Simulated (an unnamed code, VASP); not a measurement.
Two plane-wave programs on In

```
In
1.0
     5.31171    0.00000    0.00000
    -2.65586    4.60008    0.00000
     0.00000    0.00000    3.28574
In
3
Direct
  0.00000 0.00000 0.00000
  0.33333 0.66667 0.50000
  0.66667 0.33333 0.50000
```

Alike in both runs: functional r2SCAN; k mesh 7 × 7 × 10; occupations fermi-dirac, width 0.1 eV; no spin polarisation.

The unnamed code relaxed the structure, and its values are those at the end. VASP's run is a single point on that final structure, the one shown.

|  | VASP | unnamed code |
| --- | --- | --- |
| version | VASP 6.6.1 | unnamed code |
| potentials or method | VASP PAW PBE potentials, release 64 (In_d) | plane waves (500 eV) with PAW, scalar-relativistic |
| plane-wave cutoff (eV) | 520 | 500 |
| valence electrons in the cell | 39 | 39 |

|  | VASP | unnamed code | unnamed code less VASP |
| --- | --- | --- | --- |
| pressure (GPa) | 0.0 | 0.0 | -0.05 |

VASP's potentials were made for PBE, not for r2SCAN.

Cost of the runs:

- unnamed code: 50 s of wall time on 1 thread of an Intel Xeon Platinum 8259CL (Skylake/Cascade Lake), started by `dft run input.yaml --threads 1 --pin off --max-ram 3584MiB --backend cpu --events-out ev --progress --plain --runs-dir out`.

Each time is that of a single run on a shared host, so it is rough. The unnamed code's time covers its whole relaxation, of 4 steps. The unnamed code was a development build. These times show the scale of the cost.
